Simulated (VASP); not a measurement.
Write the native input for VASP 6.6.1 that does the following.

```
Task                   : electric field gradients
Functional             : PBE
Potentials or basis    : VASP PAW PBE potentials, release 64 (Mn_pv)
Cutoff                 : 520 eV
k mesh                 : 20 × 20 × 20
Occupations            : fermi-dirac, width 0.03 eV
Spin                   : collinear spin, ferromagnetic start
Starting moments       : [4.0] μB
Dipole correction      : no
Further INCAR settings : ALGO = Normal; EDIFF = 1e-08; NBANDS = 16
```

The structure of Mn lies in POSCAR:

```
Mn
1.0
   -1.4097509611      1.4097509611      1.4097509611
    1.4097509611     -1.4097509611      1.4097509611
    1.4097509611      1.4097509611     -1.4097509611
Mn
1
Direct
    0.0000000000      0.0000000000      0.0000000000
```

This isn't the form of Mn at room conditions, which is a 58-atom cubic cell.

These files were run (other wordings do the same):

INCAR

```
ALGO = Normal
EDIFF = 1E-8
ENCUT = 520
GGA = PE
ISIF = 2
ISMEAR = -1
ISPIN = 2
LASPH = True
LCHARG = False
LEFG = True
LMAXMIX = 4
LORBIT = 11
LREAL = False
LWAVE = False
MAGMOM = 4
NBANDS = 16
NELM = 150
PREC = Accurate
SIGMA = 0.03
```

KPOINTS

```
k-points
0
Gamma
  20 20 20
```

Potentials or basis: VASP PAW PBE potentials, release 64 (Mn_pv).

Run with:

```sh
$ cat potpaw_PBE.64/Mn_pv/POTCAR > POTCAR
$ mpirun -np 1 vasp_std > vasp.out
```

Results of the run:

```
Pressure                                              : -5.7 GPa
Net moment                                            : 0.92 μB per cell
Site moments                                          : Mn +0.92 μB
Largest electric field gradient by atom               : under 0.05 V/Å² on every atom
Valence electrons inside the program's atomic spheres : Mn 11.90
```

Caveat: the cell stands under tension.

It took 41 s on 1 thread of Intel(R) Xeon(R) 6975P-C (Granite Rapids) (shared host), peak memory 0.18 GiB.
